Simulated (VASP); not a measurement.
# Cs (Fm-3m) in VASP: notebook

The runs below take Cs through single point, with PBEsol.

Everything below comes from runs of VASP 6.6.1. Logs are shortened: lines on timing, memory, paths and dates and some standing lists are left out, and cuts for length are marked.

**1. The cell of the first run**

It takes space group Fm-3m (No. 225, cubic). The conventional cell has a = 6.389 Å, b = 6.389 Å, c = 6.389 Å, α = 90.00°, β = 90.00°, γ = 90.00°.

This isn't the form of Cs at room conditions, which is bcc.

**2. Single point, PBEsol**

INCAR

```
PREC = Accurate
ENCUT = 500
EDIFF = 1E-6
ISMEAR = 0
SIGMA = 0.1
LREAL = False
LASPH = True
NELM = 120
ALGO = Normal
ISIF = 2
LWAVE = False
LCHARG = False
GGA = PS
NBANDS = 10
GGA_COMPAT = False
```

KPOINTS

```
Automatic mesh
0
Gamma
  10 10 10
```

POSCAR

```
Cs
1.0
    0.0000000000      3.1942653473      3.1942653473
    3.1942653473      0.0000000000      3.1942653473
    3.1942653473      3.1942653473      0.0000000000
Cs
1
Direct
    0.0000000000      0.0000000000      0.0000000000
```

Potentials or basis: VASP PAW PBE potentials, release 64 (Cs_sv).

Launch:

```console
> cat potpaw_PBE.64/Cs_sv/POTCAR > POTCAR
> mpirun -np 1 vasp_std > vasp.out
```

OUTCAR:

```text
PREC = Accurate
   ENCUT = 500
   EDIFF = 1E-6
   ISMEAR = 0
   LREAL = False
   LASPH = True
   NELM = 120
   ISIF = 2
   GGA = PS

 ion  position               nearest neighbor table
   1  0.000  0.000  0.000-

  LATTYP: Found a face centered cubic cell.
 ALAT       =     6.3885306946

  Lattice vectors:

 A1 = (   0.0000000000,   3.1942653473,   3.1942653473)
 A2 = (   3.1942653473,   0.0000000000,   3.1942653473)
 A3 = (   3.1942653473,   3.1942653473,   0.0000000000)

Analysis of symmetry for initial positions (statically):
=====================================================================
 Subroutine PRICEL returns:
 Original cell was already a primitive cell.

 Routine SETGRP: Setting up the symmetry group for a
 face centered cubic supercell.

 Subroutine GETGRP returns: Found 48 space group operations
 (whereof 48 operations were pure point group operations)
 out of a pool of 48 trial point group operations.

The static configuration has the point symmetry O_h .

Analysis of symmetry for dynamics (positions and initial velocities):
=====================================================================
 Subroutine PRICEL returns:
 Original cell was already a primitive cell.

 Routine SETGRP: Setting up the symmetry group for a
 face centered cubic supercell.

 Subroutine GETGRP returns: Found 48 space group operations
 (whereof 48 operations were pure point group operations)
 out of a pool of 48 trial point group operations.

The dynamic configuration has the point symmetry O_h .

 Subroutine INISYM returns: Found 48 space group operations
 (whereof 48 operations are pure point group operations),
 and found     1 'primitive' translations

----------------------------------------------------------------------------------------

                                     Primitive cell

  volume of cell :      65.1843

  direct lattice vectors                    reciprocal lattice vectors
     0.000000000  3.194265347  3.194265347    -0.156530515  0.156530515  0.156530515
     3.194265347  0.000000000  3.194265347     0.156530515 -0.156530515  0.156530515
     3.194265347  3.194265347  0.000000000     0.156530515  0.156530515 -0.156530515

  length of vectors
     4.517373376  4.517373376  4.517373376     0.271118805  0.271118805  0.271118805

  position of ions in fractional coordinates (direct lattice)
     0.000000000  0.000000000  0.000000000

  ion indices of the primitive-cell ions
   primitive index   ion index
                 1           1

----------------------------------------------------------------------------------------

 KPOINTS: Automatic mesh

Automatic generation of k-mesh.
 Grid dimensions read from file:
 generate k-points for:   10   10   10

 Generating k-lattice:

  Cartesian coordinates                     Fractional coordinates (reciprocal lattice)
    -0.015653052  0.015653052  0.015653052     0.100000000  0.000000000  0.000000000
     0.015653052 -0.015653052  0.015653052     0.000000000  0.100000000  0.000000000
     0.015653052  0.015653052 -0.015653052     0.000000000  0.000000000  0.100000000

  Length of vectors
     0.027111880  0.027111880  0.027111880

  Shift w.r.t. Gamma in fractional coordinates (k-lattice)
     0.000000000  0.000000000  0.000000000

 Subroutine IBZKPT returns following result:
 ===========================================

 Found     47 irreducible k-points:

 Following reciprocal coordinates:
            Coordinates               Weight
  0.000000  0.000000  0.000000      1.000000
  0.100000  0.000000  0.000000      8.000000
  0.200000  0.000000  0.000000      8.000000
  0.300000  0.000000  0.000000      8.000000
  0.400000  0.000000  0.000000      8.000000
  0.500000  0.000000  0.000000      4.000000
[... 16 lines left out ...]
  0.300000  0.300000  0.000000      6.000000
  0.400000  0.300000  0.000000     24.000000
 [... further k-points ...]
   k-points           NKPTS =     47   k-points in BZ     NKDIM =     47   number of bands    NBANDS=     10
   number of dos      NEDOS =    301   number of ions     NIONS =      1
   total plane-waves  NPLWV =  46656
   dimension x,y,z NGX =    36 NGY =   36 NGZ =   36
   dimension x,y,z NGXF=    72 NGYF=   72 NGZF=   72
   ions per type =               1
   NGX,Y,Z   is equivalent  to a cutoff of  13.25, 13.25, 13.25 a.u.
   NGXF,Y,Z  is equivalent  to a cutoff of  26.50, 26.50, 26.50 a.u.
 SYSTEM =  unknown system
   PREC   = accura    normal or accurate (medium, high low for compatibility)
   ISTART =      0    job   : 0-new  1-cont  2-samecut
   ICHARG =      2    charge: 1-file 2-atom 10-const
   ISPIN  =      1    spin polarized calculation?
   LNONCOLLINEAR =      F non collinear calculations
   LSORBIT =      F    spin-orbit coupling
   LASPH  =      T    aspherical Exc in radial PAW
   ENCUT  =  500.0 eV  36.75 Ry    6.06 a.u.   8.24  8.24  8.24*2*pi/ulx,y,z
   NELM   =    120;   NELMIN=  2; NELMDL= -5     # of ELM steps
   EDIFF  = 0.1E-05   stopping-criterion for ELM
   LREAL  =      F    real-space projection
   EDIFFG = 0.1E-04   stopping-criterion for IOM
   NSW    =      0    number of steps for IOM
   IBRION =     -1    ionic relax: 0-MD 1-quasi-New 2-CG
   NFREE  =      0    steps in history (QN), initial steepest desc. (CG)
   ISIF   =      2    stress and relaxation
   ISYM   =      2    0-nonsym 1-usesym 2-fastsym
   POTIM  = 0.5000    time-step for ionic-motion
   TEBEG  =    0.0;   TEEND  =   0.0 temperature during run
   PSTRESS=    0.0 pullay stress
   NELECT =       9.0000    total number of electrons
   NUPDOWN=      -1.0000    fix difference up-down
   EMIN   =  10.00;   EMAX   =-10.00  energy-range for DOS
   EFERMI =   0.00;   METHOD = LEGACY
   ISMEAR =     0;   SIGMA  =   0.10  broadening in eV -4-tet -1-fermi 0-gaus
   EFERMI_NEDOS =   21; number of points for ismear=-14 and -15
   IALGO  =     38    algorithm
   IMIX   =      4    mixing-type and parameters
     AMIX     =   0.40;   BMIX     =  1.00
     AMIX_MAG =   1.60;   BMIX_MAG =  1.00
  volume/ion in A,a.u.               =      65.18       439.89
  Fermi-wavevector in a.u.,A,eV,Ry     =   0.846138  1.598970  9.741091  0.715950
  Thomas-Fermi vector in A             =   1.961438
   LORBIT       =      0    0 simple, 1 ext, 2 COOP (PROOUT), +10 PAW based schemes
   GGA     = PS    functional components
   LHFCALC =     F    Hartree Fock is set to
   AEXX    =    0.0000 exact exchange contribution
   IVDW    =     0    specifies the selected vdW correction
   LEPSILON=     F    determine dielectric tensor
   LRPA    =     F    only Hartree local field effects (RPA)
 non-spin polarized calculation
 Gauss-broadening in eV      SIGMA  =   0.10
  energy-cutoff  :      500.00
  volume of cell :       65.18
 maximum number of plane-waves:      1676
 NGX is ok and might be reduce to    36

 number of electron       8.9999999 magnetization

 Free energy of the ion-electron system (eV)
  ---------------------------------------------------
  ext. energy  EPLUGINS =         0.00000000
  ---------------------------------------------------
  free energy    TOTEN  =        -0.73549747 eV

  energy without entropy =       -0.73039099  energy(sigma->0) =       -0.73294423

 E-fermi :   2.2039     XC(G=0):  -7.2054

 val. band max:        2.1136648910   @ k =   0.5000   0.4000   0.1000
 cond. band min:       2.2349768586   @ k =  -0.4000   0.4000   0.0000
 fundamental gap:      0.1213119676
 Fermi energy:         2.2039281770

 k-point     1 :       0.0000    0.0000    0.0000
  band No.  band energies     occupation
      1     -21.5098      2.00000
      2      -7.9551      2.00000
      3      -7.9551      2.00000
      4      -7.9551      2.00000
      5       0.0304      2.00000
      6       4.9171      0.00000
      7       4.9171      0.00000
      8       4.9171      0.00000
      9       6.7748      0.00000
     10       6.7748      0.00000

 k-point     2 :       0.1000    0.0000    0.0000
  band No.  band energies     occupation
      1     -21.5027      2.00000
      2      -8.0416      2.00000
      3      -7.9648      2.00000
      4      -7.9648      2.00000
      5       0.2319      2.00000
      6       4.6328      0.00000
      7       5.0055      0.00000
      8       5.0055      0.00000
      9       6.5914      0.00000
     10       6.5914      0.00000

 k-point     3 :       0.2000    0.0000    0.0000
  band No.  band energies     occupation
      1     -21.4837      2.00000
      2      -8.2559      2.00000
      3      -7.9897      2.00000
      4      -7.9897      2.00000
      5       0.7571      2.00000
      6       4.1485      0.00000
      7       5.1153      0.00000
      8       5.1153      0.00000
      9       6.4484      0.00000
     10       6.4484      0.00000

 k-point     4 :       0.3000    0.0000    0.0000
  band No.  band energies     occupation
      1     -21.4600      2.00000
      2      -8.5005      2.00000
      3      -8.0200      2.00000
      4      -8.0200      2.00000
      5       1.3769      2.00000
      6       3.8634      0.00000
      7       4.9684      0.00000
      8       4.9684      0.00000
      9       6.8798      0.00000
     10       6.8798      0.00000
[... 222 lines left out ...]
 k-point    22 :      -0.2000    0.2000    0.0000
  band No.  band energies     occupation
      1     -21.4519      2.00000
      2      -8.4605      2.00000
      3      -8.1783      2.00000
      4      -8.0150      2.00000
      5       1.7305      2.00000
      6       3.7622      0.00000
      7       4.2793      0.00000
      8       5.4609      0.00000
      9       5.8683      0.00000
     10       7.9809      0.00000

 k-point    23 :       0.3000    0.3000    0.0000
  band No.  band energies     occupation
      1     -21.4437      2.00000
      2      -8.4705      2.00000
      3      -8.1392      2.00000
      4      -8.1392      2.00000
      5       1.7074      2.00000
      6       3.2027      0.00000
      7       4.4218      0.00000
      8       6.2547      0.00000
      9       6.2547      0.00000
     10       7.6161      0.00000

 k-point    24 :       0.4000    0.3000    0.0000
  band No.  band energies     occupation
      1     -21.4284      2.00000
      2      -8.5670      2.00000
      3      -8.1968      2.00000
      4      -8.1692      2.00000
      5       1.9782      1.99859
      6       3.0571      0.00000
      7       4.3330      0.00000
      8       6.3977      0.00000
      9       6.8997      0.00000
     10       8.1005      0.00000

 [... further k-points ...]

------------------------ aborting loop because EDIFF is reached ----------------------------------------

  FORCE on cell =-STRESS in cart. coord.  units (eV):
  Direction    XX          YY          ZZ          XY          YZ          ZX
  --------------------------------------------------------------------------------------
  -------------------------------------------------------------------------------------
  Total        0.8067302      0.8067302      0.8067302      0.0000000     -0.0000000      0.0000000
  in kB       19.8287764     19.8287764     19.8287764      0.0000000     -0.0000000      0.0000000
  external PRESSURE =      19.8287764 kB  Pullay stress =       0.0000000 kB

 VOLUME and BASIS-vectors are now :
 -----------------------------------------------------------------------------
  energy-cutoff  :      500.00
  volume of cell :       65.18
      direct lattice vectors                 reciprocal lattice vectors
     0.000000000  3.194265347  3.194265347    -0.156530515  0.156530515  0.156530515
     3.194265347  0.000000000  3.194265347     0.156530515 -0.156530515  0.156530515
     3.194265347  3.194265347  0.000000000     0.156530515  0.156530515 -0.156530515

 POSITION                                       TOTAL-FORCE (eV/Angst)
 -----------------------------------------------------------------------------------
      0.00000      0.00000      0.00000         0.000000     -0.000000      0.000000
 -----------------------------------------------------------------------------------
    total drift:                                0.000000      0.000000      0.000000

  FREE ENERGIE OF THE ION-ELECTRON SYSTEM (eV)
  ---------------------------------------------------
  free  energy   TOTEN  =        -0.7354974694 eV

  energy  without entropy=       -0.7303909906  energy(sigma->0) =       -0.73294423
```

It took 26 s on 1 thread of Intel Xeon 8481C, shared host; peak memory 0.2 GiB.

Results:

```
Free energy            : -0.7355 eV
Pressure               : 2.0 GPa
Band gap on the k mesh : zero (an odd number of electrons rules out a gap without spin polarisation)
```

Caveat: the PAW data sets were made with another functional, which shifts forces and pressure a little; spin-orbit coupling is left out, which moves the levels of the heavy elements.

[end of part 1 of 2]

The gap in the log of VASP goes by the Fermi energy; the results here count the filled bands.